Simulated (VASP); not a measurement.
# Si3N4 (I-43d) in VASP: notebook

The runs below take Si3N4 through relaxation of cell and atoms, with PBEsol, LDA.

Everything below comes from runs of VASP 6.6.1. Logs are shortened: lines on timing, memory, paths and dates and some standing lists are left out, and cuts for length are marked.

### Step 1. The cell of the first run

The structure is cubic, space group I-43d (No. 220). Conventional cell: a = 6.525 Å, b = 6.525 Å, c = 6.525 Å, α = 90.00°, β = 90.00°, γ = 90.00°. N (site symmetry 3) has 3 Si at 1.77 Å within 2.3 Å. Si (site symmetry -4) has 4 N at 1.77 Å within 2.3 Å.

### Step 2. Relaxation of cell and atoms, PBEsol

Contents of INCAR:

```
PREC = Accurate
ENCUT = 600
EDIFF = 1E-7
ISMEAR = -1
SIGMA = 0.02
LREAL = False
LASPH = True
NELM = 120
ALGO = Normal
ISIF = 3
LWAVE = False
LCHARG = False
GGA = PS
IBRION = 2
NSW = 80
EDIFFG = -0.01
GGA_COMPAT = False
NELMIN = 4
```

Contents of KPOINTS:

```
regular mesh
0
Gamma
  6 6 6
```

Contents of POSCAR:

```
Si3N4
1.0
   -3.2626553900      3.2626553900      3.2626553900
    3.2626553900     -3.2626553900      3.2626553900
    3.2626553900      3.2626553900     -3.2626553900
N Si
8 6
Direct
    0.5628000000      0.5628000000      0.5628000000
    0.4372000000      0.5000000000      0.0000000000
    0.5000000000      0.0000000000      0.9372000000
    0.0000000000      0.4372000000      0.5000000000
    0.9372000000      0.5000000000      0.0000000000
    0.0628000000      0.0628000000      0.0628000000
    0.0000000000      0.9372000000      0.5000000000
    0.5000000000      0.0000000000      0.4372000000
    0.2500000000      0.1250000000      0.8750000000
    0.8750000000      0.2500000000      0.1250000000
    0.7500000000      0.3750000000      0.6250000000
    0.6250000000      0.7500000000      0.3750000000
    0.1250000000      0.8750000000      0.2500000000
    0.3750000000      0.6250000000      0.7500000000
```

Potentials or basis: VASP PAW PBE potentials, release 64 (N, Si).

Command:

```console
$ cat potpaw_PBE.64/N/POTCAR potpaw_PBE.64/Si/POTCAR > POTCAR
$ mpirun -np 1 vasp_std > vasp.out
```

OUTCAR:

```text
PREC = Accurate
   ENCUT = 600
   EDIFF = 1E-7
   ISMEAR = -1
   LREAL = False
   LASPH = True
   NELM = 120
   ISIF = 3
   GGA = PS
   IBRION = 2
   NSW = 80
   EDIFFG = -0.01
   NELMIN = 4

 ion  position               nearest neighbor table
   1  0.563  0.563  0.563-  11 1.77  12 1.77  14 1.77
   2  0.437  0.500  0.000-   9 1.77  12 1.77  14 1.77
   3  0.500  0.000  0.937-   9 1.77  10 1.77  14 1.77
   4  0.000  0.437  0.500-  10 1.77  11 1.77  14 1.77
   5  0.937  0.500  0.000-  10 1.77  11 1.77  13 1.77
   6  0.063  0.063  0.063-   9 1.77  10 1.77  13 1.77
   7  0.000  0.937  0.500-   9 1.77  12 1.77  13 1.77
   8  0.500  0.000  0.437-  11 1.77  12 1.77  13 1.77
   9  0.250  0.125  0.875-   2 1.77   3 1.77   6 1.77   7 1.77  12 3.05  14 3.05  13 3.05  14 3.05
                            12 3.05  10 3.05  13 3.05  10 3.05
  10  0.875  0.250  0.125-   3 1.77   4 1.77   5 1.77   6 1.77  14 3.05  14 3.05   9 3.05  11 3.05
                            13 3.05  11 3.05   9 3.05  13 3.05
  11  0.750  0.375  0.625-   1 1.77   4 1.77   5 1.77   8 1.77  13 3.05  13 3.05  10 3.05  12 3.05
                            14 3.05  10 3.05  12 3.05  14 3.05
  12  0.625  0.750  0.375-   1 1.77   2 1.77   7 1.77   8 1.77   9 3.05  13 3.05  14 3.05   9 3.05
                            13 3.05  11 3.05  11 3.05  14 3.05
  13  0.125  0.875  0.250-   6 1.77   7 1.77   8 1.77   5 1.77  11 3.05   9 3.05  12 3.05  12 3.05
                            11 3.05  10 3.05  10 3.05   9 3.05
  14  0.375  0.625  0.750-   1 1.77   2 1.77   3 1.77   4 1.77  10 3.05  12 3.05   9 3.05   9 3.05
                            10 3.05  11 3.05  11 3.05  12 3.05

  LATTYP: Found a body centered cubic cell.
 ALAT       =     6.5253107800

  Lattice vectors:

 A1 = (  -3.2626553900,   3.2626553900,   3.2626553900)
 A2 = (   3.2626553900,  -3.2626553900,   3.2626553900)
 A3 = (   3.2626553900,   3.2626553900,  -3.2626553900)

Analysis of symmetry for initial positions (statically):
=====================================================================
 Subroutine PRICEL returns:
 Original cell was already a primitive cell.

 Routine SETGRP: Setting up the symmetry group for a
 body centered cubic supercell.

 Subroutine GETGRP returns: Found 24 space group operations
 (whereof  3 operations were pure point group operations)
 out of a pool of 48 trial point group operations.

The static configuration has the point symmetry C_3 .
 The point group associated with its full space group is T_d .

Analysis of symmetry for dynamics (positions and initial velocities):
=====================================================================
 Subroutine PRICEL returns:
 Original cell was already a primitive cell.

 Routine SETGRP: Setting up the symmetry group for a
 body centered cubic supercell.

 Subroutine GETGRP returns: Found 24 space group operations
 (whereof  3 operations were pure point group operations)
 out of a pool of 48 trial point group operations.

The dynamic configuration has the point symmetry C_3 .
 The point group associated with its full space group is T_d .

 Subroutine INISYM returns: Found 24 space group operations
 (whereof  3 operations are pure point group operations),
 and found     1 'primitive' translations

----------------------------------------------------------------------------------------

                                     Primitive cell

  volume of cell :     138.9228

  direct lattice vectors                    reciprocal lattice vectors
    -3.262655390  3.262655390  3.262655390     0.000000000  0.153249406  0.153249406
     3.262655390 -3.262655390  3.262655390     0.153249406  0.000000000  0.153249406
     3.262655390  3.262655390 -3.262655390     0.153249406  0.153249406  0.000000000

  length of vectors
     5.651084903  5.651084903  5.651084903     0.216727388  0.216727388  0.216727388

  position of ions in fractional coordinates (direct lattice)
     0.562800000  0.562800000  0.562800000
     0.437200000  0.500000000  0.000000000
     0.500000000  0.000000000  0.937200000
     0.000000000  0.437200000  0.500000000
     0.937200000  0.500000000  0.000000000
     0.062800000  0.062800000  0.062800000
     0.000000000  0.937200000  0.500000000
     0.500000000  0.000000000  0.437200000
     0.250000000  0.125000000  0.875000000
     0.875000000  0.250000000  0.125000000
     0.750000000  0.375000000  0.625000000
     0.625000000  0.750000000  0.375000000
     0.125000000  0.875000000  0.250000000
     0.375000000  0.625000000  0.750000000

  ion indices of the primitive-cell ions
   primitive index   ion index
                 1           1
                 2           2
                 3           3
                 4           4
                 5           5
                 6           6
                 7           7
                 8           8
                 9           9
                10          10
                11          11
                12          12
                13          13
                14          14

----------------------------------------------------------------------------------------

 KPOINTS: regular mesh

Automatic generation of k-mesh.
 Grid dimensions read from file:
 generate k-points for:    6    6    6

 Generating k-lattice:

  Cartesian coordinates                     Fractional coordinates (reciprocal lattice)
     0.000000000  0.025541568  0.025541568     0.166666667  0.000000000  0.000000000
     0.025541568  0.000000000  0.025541568     0.000000000  0.166666667  0.000000000
     0.025541568  0.025541568  0.000000000     0.000000000  0.000000000  0.166666667

  Length of vectors
     0.036121231  0.036121231  0.036121231

  Shift w.r.t. Gamma in fractional coordinates (k-lattice)
     0.000000000  0.000000000  0.000000000

 Subroutine IBZKPT returns following result:
 ===========================================

 Found     16 irreducible k-points:

 Following reciprocal coordinates:
            Coordinates               Weight
  0.000000  0.000000  0.000000      1.000000
  0.166667  0.000000  0.000000     12.000000
  0.333333  0.000000  0.000000     12.000000
  0.500000  0.000000  0.000000      6.000000
  0.166667  0.166667  0.000000     24.000000
  0.333333  0.166667  0.000000     48.000000
[... 8 lines left out ...]
  0.500000  0.500000  0.333333     12.000000
  0.500000  0.500000  0.500000      1.000000
   k-points           NKPTS =     16   k-points in BZ     NKDIM =     16   number of bands    NBANDS=     40
   number of dos      NEDOS =    301   number of ions     NIONS =     14
   total plane-waves  NPLWV = 110592
   dimension x,y,z NGX =    48 NGY =   48 NGZ =   48
   dimension x,y,z NGXF=    96 NGYF=   96 NGZF=   96
   ions per type =               8   6
   NGX,Y,Z   is equivalent  to a cutoff of  14.12, 14.12, 14.12 a.u.
   NGXF,Y,Z  is equivalent  to a cutoff of  28.24, 28.24, 28.24 a.u.
 SYSTEM =  unknown system
   PREC   = accura    normal or accurate (medium, high low for compatibility)
   ISTART =      0    job   : 0-new  1-cont  2-samecut
   ICHARG =      2    charge: 1-file 2-atom 10-const
   ISPIN  =      1    spin polarized calculation?
   LNONCOLLINEAR =      F non collinear calculations
   LSORBIT =      F    spin-orbit coupling
   LASPH  =      T    aspherical Exc in radial PAW
   ENCUT  =  600.0 eV  44.10 Ry    6.64 a.u.  11.29 11.29 11.29*2*pi/ulx,y,z
   NELM   =    120;   NELMIN=  4; NELMDL= -5     # of ELM steps
   EDIFF  = 0.1E-06   stopping-criterion for ELM
   LREAL  =      F    real-space projection
   EDIFFG = -.1E-01   stopping-criterion for IOM
   NSW    =     80    number of steps for IOM
   IBRION =      2    ionic relax: 0-MD 1-quasi-New 2-CG
   NFREE  =      1    steps in history (QN), initial steepest desc. (CG)
   ISIF   =      3    stress and relaxation
   ISYM   =      2    0-nonsym 1-usesym 2-fastsym
   POTIM  = 0.5000    time-step for ionic-motion
   TEBEG  =    0.0;   TEEND  =   0.0 temperature during run
   PSTRESS=    0.0 pullay stress
   NELECT =      64.0000    total number of electrons
   NUPDOWN=      -1.0000    fix difference up-down
   EMIN   =  10.00;   EMAX   =-10.00  energy-range for DOS
   EFERMI =   0.00;   METHOD = LEGACY
   ISMEAR =    -1;   SIGMA  =   0.02  broadening in eV -4-tet -1-fermi 0-gaus
   EFERMI_NEDOS =   21; number of points for ismear=-14 and -15
   IALGO  =     38    algorithm
   IMIX   =      4    mixing-type and parameters
     AMIX     =   0.40;   BMIX     =  1.00
     AMIX_MAG =   1.60;   BMIX_MAG =  1.00
  volume/ion in A,a.u.               =       9.92        66.96
  Fermi-wavevector in a.u.,A,eV,Ry     =   1.264378  2.389328 21.750980  1.598652
  Thomas-Fermi vector in A             =   2.397686
   LORBIT       =      0    0 simple, 1 ext, 2 COOP (PROOUT), +10 PAW based schemes
   GGA     = PS    functional components
   LHFCALC =     F    Hartree Fock is set to
   AEXX    =    0.0000 exact exchange contribution
   IVDW    =     0    specifies the selected vdW correction
   LEPSILON=     F    determine dielectric tensor
   LRPA    =     F    only Hartree local field effects (RPA)
 conjugate gradient relaxation of ions
 non-spin polarized calculation
  energy-cutoff  :      600.00
  volume of cell :      138.92
 maximum number of plane-waves:      4656
 NGX is ok and might be reduce to    48

--------------------------------------- Ionic step        1  -------------------------------------------

 number of electron      63.9999987 magnetization

 Free energy of the ion-electron system (eV)
  ---------------------------------------------------
  ext. energy  EPLUGINS =         0.00000000
  ---------------------------------------------------
  free energy    TOTEN  =      -119.11813331 eV

  energy without entropy =     -119.11813331  energy(sigma->0) =     -119.11813331

------------------------ aborting loop because EDIFF is reached ----------------------------------------

  FORCE on cell =-STRESS in cart. coord.  units (eV):
  Direction    XX          YY          ZZ          XY          YZ          ZX
  --------------------------------------------------------------------------------------
  -------------------------------------------------------------------------------------
  Total       -7.0145989     -7.0145989     -7.0145989      0.0000000      0.0000000      0.0000000
  in kB      -80.8983787    -80.8983787    -80.8983787      0.0000000      0.0000000      0.0000000
  external PRESSURE =     -80.8983787 kB  Pullay stress =       0.0000000 kB
[... 225 lines left out ...]
  energy  without entropy=     -119.2305704359  energy(sigma->0) =     -119.23057044

--------------------------------------- Ionic step        6  -------------------------------------------

 number of electron      63.9999994 magnetization

 Free energy of the ion-electron system (eV)
  ---------------------------------------------------
  ext. energy  EPLUGINS =         0.00000000
  ---------------------------------------------------
  free energy    TOTEN  =      -119.23133744 eV

  energy without entropy =     -119.23133744  energy(sigma->0) =     -119.23133744

 E-fermi :   8.1955     XC(G=0): -11.6279

 val. band max:        7.7235397238   @ k =   0.3333   0.3333   0.0000
 cond. band min:      11.6971220140   @ k =  -0.1667   0.1667   0.1667
 fundamental gap:      3.9735822902
 Fermi energy:         8.1955346934

 k-point     1 :       0.0000    0.0000    0.0000
  band No.  band energies     occupation
      1     -10.5174      2.00000
      2      -7.5655      2.00000
      3      -7.5655      2.00000
      4      -7.5655      2.00000
      5      -7.0508      2.00000
      6      -7.0508      2.00000
[... 718 lines left out ...]
  FREE ENERGIE OF THE ION-ELECTRON SYSTEM (eV)
  ---------------------------------------------------
  free  energy   TOTEN  =      -119.2313374421 eV

  energy  without entropy=     -119.2313374421  energy(sigma->0) =     -119.23133744

 reached required accuracy - stopping structural energy minimisation
```

Wall time 11 min (1 thread of Oxide Virtual Turin-like, shared host); peak memory 0.33 GiB.

What came out:

```yaml
Free_energy: -119.2313 eV
Relaxed_volume: 9.61 Å³/atom
Relaxed_cell: a = 5.590 Å, b = 5.590 Å, c = 5.590 Å, α = 109.47°, β = 109.47°, γ = 109.47°
Space_group_after_relaxing_to_0.1_Å: I-43d (No. 220)
Energy_gained_by_relaxing: 8.1 meV/atom
Ionic_steps: 6
Pressure_after_relaxing: 0.1 GPa
Largest_force_after_relaxing: 0.008 eV/Å
Band_gap_on_the_k_mesh: 3.97 eV (least direct gap 4.14 eV)
```

Forces on the atoms (eV/Å):
```
N   -0.005 -0.005 -0.005
N   -0.005  0.005  0.005
N    0.005  0.005 -0.005
N    0.005 -0.005  0.005
N   -0.005  0.005  0.005
N   -0.005 -0.005 -0.005
N    0.005 -0.005  0.005
N    0.005  0.005 -0.005
Si   0.000  0.000  0.000
Si   0.000  0.000  0.000
Si   0.000  0.000  0.000
Si   0.000  0.000  0.000
Si   0.000  0.000  0.000
Si   0.000  0.000  0.000
```

Step by step:
| step | energy change (eV) | largest force (eV/Å) | pressure (GPa) | volume (Å³) |
| --- | --- | --- | --- | --- |
| 1 | 0.0000 | 0.0387 | -8.09 | 138.92 |
| 2 | 0.0960 | 0.1588 | 12.46 | 129.09 |
| 3 | -0.1119 | 0.0404 | -0.10 | 134.65 |
| 4 | -0.1119 | 0.0421 | 0.08 | 134.57 |
| 5 | -0.1124 | 0.0328 | 0.08 | 134.55 |
| 6 | -0.1132 | 0.0080 | 0.10 | 134.49 |

Final structure:
```xyz
14
Lattice="-3.2275 3.2275 3.2275 3.2275 -3.2275 3.2275 3.2275 3.2275 -3.2275" Properties=species:S:1:pos:R:3 pbc="T T T"
N     1.8131    1.8131    1.8131
N     3.4269    3.0282   -0.1993
N     1.4144    4.6420   -1.4144
N     3.0282    0.1993   -0.1993
N    -1.4144    1.4144    4.6420
N     0.1993    0.1993    0.1993
N     4.6420   -1.4144    1.4144
N    -0.1993    3.0282    0.1993
Si    2.4207    3.2275   -1.6138
Si   -1.6138    2.4207    3.2275
Si    0.8069    3.2275    1.6138
Si    1.6138    0.8069    3.2275
Si    3.2275   -1.6138    2.4207
Si    3.2275    1.6138    0.8069
```

Caveat: the PAW data sets were made with another functional, which shifts forces and pressure a little. A k mesh can miss the band edges.

(Part 1 of 2 ends here.)
